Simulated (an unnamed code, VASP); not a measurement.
**Cs2ZnAs2: VASP beside the unnamed code**

INCAR

```
SYSTEM = Cs2ZnAs2
PREC = Accurate
ENCUT = 600
EDIFF = 1E-6
ISMEAR = 0
SIGMA = 0.1
LREAL = .False.
LASPH = .True.
NELM = 80
ALGO = Normal
ISIF = 3
LWAVE = .False.
LCHARG = .False.
GGA = PE
IBRION = 2
NSW = 90
EDIFFG = -0.04
```

File KPOINTS:

```
Automatic mesh
0
Gamma
  6 6 2
  0 0 0
```

The input POSCAR:

```
Cs2ZnAs2
1.0
    4.8056919119      0.0000000000      0.0000000000
   -2.4028459560      4.1618512785      0.0000000000
    0.0000000000      0.0000000000      8.1591234332
Cs Zn As
2 1 2
Direct
    0.3333333333      0.6666666667      0.6200000000
    0.6666666667      0.3333333333      0.3800000000
    0.0000000000      0.0000000000      0.0000000000
    0.3333333333      0.6666666667      0.2600000000
    0.6666666667      0.3333333333      0.7400000000
```

Input for the unnamed code:

```yaml
crystal:
  lattice:
    - [4.8056919119, 0.0, 0.0]
    - [-2.402845956, 4.1618512785, 0.0]
    - [0.0, 0.0, 8.1591234332]
  atoms:
    - { symbol: Cs, position: [0.3333333333, 0.6666666667, 0.62] }
    - { symbol: Cs, position: [0.6666666667, 0.3333333333, 0.38] }
    - { symbol: Zn, position: [0.0, 0.0, 0.0] }
    - { symbol: As, position: [0.3333333333, 0.6666666667, 0.26] }
    - { symbol: As, position: [0.6666666667, 0.3333333333, 0.74] }
basis:
  ecutwfc: 420
kpoints:
  mp_grid: { grid: [6, 6, 2] }
hamiltonian:
  xc: pbe
scf:
  occupations: { method: gaussian, width: 0.1 }
  lower_state_search: "off"
output:
  forces: true
  stress: true
  eigenvalues: true
relax:
  adjacent_minimum: "off"
  f_tol: 0.04
  max_steps: 70
  cell: { stress_tol: 0.4 }
```

Alike in both runs: task relaxation of cell and atoms; functional PBE; k mesh 6 × 6 × 2; occupations gaussian, width 0.1 eV; no spin polarisation.

|  | VASP | unnamed code |
| --- | --- | --- |
| version | VASP 6.6.1 | unnamed code |
| potentials or method | VASP PAW PBE potentials, release 64 (Cs_sv, Zn, As), cutoff 600 eV | scalar-relativistic, plane waves, PAW |
| valence electrons in the cell | 40 | 60 |

```csv
,VASP,unnamed code,unnamed code less VASP
"gap on the k mesh at the Fermi level, each at its own relaxed structure (eV)",none,none,-
relaxed volume (Å³/atom),44.08,43.72,-0.354
relaxed cell length with the largest relative difference (Å),11.416,11.369,-0.0473
```

A gap of «none» marks a metal or a gap that the smearing closes. VASP's potentials hold 40 valence electrons a cell and the unnamed code's 60, so a difference there can come from the potentials and not from the codes.

The k mesh is coarse, so the values compare programs but aren't converged. Spin-orbit coupling is off throughout. Noted on VASP's run: the volume moved by over 15 %.

Run times:

|  | VASP | unnamed code |
| --- | --- | --- |
| wall time | not given | 180 s |
| run on | 1 core | 1 thread |
| processor | Intel Xeon Platinum 8259CL (Skylake/Cascade Lake) | Arm Neoverse V1 |
| launch command | `mpirun -np 1 vasp_std > vasp.out` | `dft run input.yaml --threads 1 --pin off --max-ram 2560MiB --backend cpu --events-out ev --progress --plain --runs-dir out` |

Each run was timed once on a host shared with other jobs, which can slow it. The unnamed code's time covers its whole relaxation, of 24 steps. The unnamed code was a development build. These times show the scale of the cost.
